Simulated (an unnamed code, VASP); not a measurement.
# SnO: VASP beside the unnamed code

The input INCAR:

```
SYSTEM = SnO
PREC     = Accurate       ! precision mode
ENCUT    = 600            ! plane-wave cutoff, eV
EDIFF    = 1E-6           ! SCF threshold, eV
ISMEAR   = 0              ! smearing method
SIGMA    = 0.15           ! smearing width, eV
LREAL    = .FALSE.        ! projectors in reciprocal space
LASPH    = .TRUE.         ! aspherical terms in the spheres
NELM     = 120            ! most SCF steps
ALGO     = Normal         ! electronic algorithm
ISIF     = 2              ! what is computed and relaxed
LWAVE    = .FALSE.        ! write WAVECAR
LCHARG   = .FALSE.        ! write CHGCAR
GGA      = PS             ! functional
IVDW     = 12             ! dispersion correction
NBANDS   = 28             ! bands
GGA_COMPAT= .FALSE.
```

The input KPOINTS:

```
regular mesh
0
G
  12 12 10
  0 0 0
```

The input POSCAR:

```
SnO
1.0
    3.7703910616      0.0000000000      0.0000000000
    0.0000000000      3.7703910616     -0.0942597765
    0.0000000000     -0.1140842572      4.5633702865
Sn O
2 2
Direct
    0.0000000000      0.5000000000      0.2532585894
    0.5000000000      0.0000000000      0.7467414106
    0.0000000000      0.0000000000      0.0000000000
    0.5000000000      0.5000000000      0.0000000000
```

Input for the unnamed code:

```yaml
crystal:
  lattice:
    - [3.7703910616, 0.0, 0.0]
    - [0.0, 3.7703910616, -0.0942597765]
    - [0.0, -0.1140842572, 4.5633702865]
  atoms:
    - { symbol: Sn, position: [0.0, 0.5, 0.2532585894] }
    - { symbol: Sn, position: [0.5, 0.0, 0.7467414106] }
    - { symbol: O, position: [0.0, 0.0, 0.0] }
    - { symbol: O, position: [0.5, 0.5, 0.0] }
basis:
  ecutwfc: 420
kpoints:
  mp_grid: { grid: [12, 12, 10] }
hamiltonian:
  xc: pbesol
  dispersion: d3bj
scf:
  occupations: { method: gaussian, width: 0.15 }
output:
  forces: true
  stress: true
  eigenvalues: true
```

Change from the starting cell: strain -0.0500 x Voigt [0, 0, 0, 1, 0, 0], atoms carried along.

Alike in both runs: task single point; functional PBEsol; dispersion D3(BJ); k mesh 12 × 12 × 10; occupations gaussian, width 0.15 eV; no spin polarisation.

```csv
,VASP,unnamed code
version,VASP 6.6.1,unnamed code
potentials or method,"VASP PAW PBE potentials, release 64 (Sn_d, O)","scalar-relativistic, plane waves, PAW"
plane-wave cutoff (eV),600,420
valence electrons in the cell,40,40
```

|  | VASP | unnamed code | unnamed code less VASP |
| --- | --- | --- | --- |
| gap on the k mesh at the Fermi level (eV) | none | none | - |
| pressure (GPa) | 0.5 | 0.3 | -0.22 |
| traceless stress, the component that is largest in VASP (GPa) | 3.25 | 3.19 | -0.065 |
| rms of the force components (eV/Å) | 0.160 | 0.145 | -0.0155 |

VASP's potentials were made for PBE, not for PBEsol. Atom by atom the forces differ by 0.035 eV/Å (rms over components). A gap of «none» marks a metal or a gap that the smearing closes.

Cost of the runs:

|  | VASP | unnamed code |
| --- | --- | --- |
| wall time | not given | 16 s |
| run on | 1 core | 1 thread |
| processor | Intel Xeon 6975P-C (Granite Rapids) | Intel Xeon 6975P-C (Granite Rapids) |
| launch command | `mpirun -np 1 vasp_std > vasp.out` | `dft run input.yaml --threads 1 --pin off --max-ram 2560MiB --backend cpu --events-out ev --progress --plain --runs-dir out` |

Each time is that of a single run on a host shared with other jobs, which can slow it. A time includes anything else that the run computed. The unnamed code was a development build.
